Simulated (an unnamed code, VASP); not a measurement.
# TaWC2: VASP and the unnamed code over several settings

```xyz
4
Lattice="1.5398 0.8890 4.9975 -1.5398 0.8890 4.9975 0.0000 -1.7780 4.9975" Properties=species:S:1:pos:R:3 pbc="T T T"
W     0.0000    0.0000    0.0000
Ta    0.0000    0.0000    7.4962
C     0.0000    0.0000    3.7621
C     0.0000    0.0000   11.2303
```

Single points on this cell with VASP 6.6.1 and the unnamed code. Each row is one pair of runs. Alike in all rows: spin: off; k mesh: 10 × 10 × 10; smearing: fermi-dirac, width 0.05 eV.

```csv
level,"VASP's potentials, cutoff","unnamed code's potentials, cutoff","gap on the k mesh at the Fermi level (eV), VASP","gap on the k mesh at the Fermi level (eV), the unnamed code","pressure (GPa), VASP","pressure (GPa), the unnamed code","rms of the force components (eV/Å), VASP","rms of the force components (eV/Å), the unnamed code"
LDA,"VASP PAW LDA potentials, release 64 (W_sv, Ta_sv_GW, C), 700 eV","unnamed-code PAW, 420 eV",none,none,7.1,5.4,0.029,0.039
PBE,"VASP PAW PBE potentials, release 64 (W_sv, Ta_pv, C), 520 eV","unnamed-code PAW, 420 eV",none,none,22.0,21.0,0.033,0.029
r2SCAN,"VASP PAW PBE potentials, release 64 (W_sv, Ta_pv, C), 520 eV","unnamed-code PAW, 500 eV",none,none,19.4,17.7,0.008,0.005
```

Pressure (GPa): the two programs differ by at most 1.77; rms of the force components (eV/Å): the two programs differ by at most 0.0093.

VASP's potentials hold 33 valence electrons a cell and the unnamed code's 35 in some rows, so a difference there can come from the potentials and not from the codes.

A gap of «none» marks a metal or a gap that the smearing closes.

Neither program's run includes spin-orbit coupling.

Wall times: PBE single point in the unnamed code, 2.4 s on 2 threads; LDA single point in the unnamed code, 3.6 s on 2 threads; r2SCAN single point in the unnamed code, 10 s on 2 threads. They ran on various Arm Neoverse and Intel Xeon processors. The hosts were shared, so the times are rough. The unnamed code was a development build.
